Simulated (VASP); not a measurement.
## Tb4S: single point with PBE

The system is Tb4S.

```
Tb S
1.0
     5.31447    0.00000    0.00000
     0.00000    5.31447    0.00000
     0.00000    0.00000    5.31447
Tb S
4 1
Direct
  0.50000 0.00000 0.00000
  0.00000 0.50000 0.00000
  0.00000 0.00000 0.50000
  0.50000 0.50000 0.50000
  0.00000 0.00000 0.00000
```

The cell was generated, and may not be a known phase.

```yaml
Program: VASP 6.6.1
Task: single point
Functional: PBE
Potentials_or_basis: VASP PAW PBE potentials, release 64 (Tb_3, S), 4f in core
Cutoff: 500 eV
k_mesh: 8 × 8 × 8
Occupations: gaussian, width 0.1 eV
Spin: no spin polarisation
```

```yaml
Pressure: 0.3 GPa
Band_gap_on_the_k_mesh: zero (bands 21 and 22 overlap by 1.72 eV)
```

Levels at points of the mesh, in eV from the Fermi level:
```
           k point  band 19  band 20  band 21  band 22  band 23  band 24
(0.00, 0.00, 0.00)    -1.47    -1.06    -1.06    -1.06     1.50     1.50
(0.50, 0.00, 0.00)    -0.48    -0.38     0.03     0.03     0.30     1.35
(0.50, 0.50, 0.00)    -0.66    -0.51     0.09     0.09     0.49     0.74
(0.50, 0.50, 0.50)    -0.58    -0.58     0.65     0.65     0.65     1.63
```

It took 48 s on 1 thread of Intel(R) Xeon(R) 6975P-C (Granite Rapids), on a shared host, peak memory 0.31 GiB.

Caveat: spin-orbit coupling is left out, which moves the levels of the heavy elements; the 4f electrons are frozen in the core, so they carry no moment and show no levels; the run has no spin polarisation. Spin polarisation is off, so any magnetic state and its effect on volume and gap are missing.
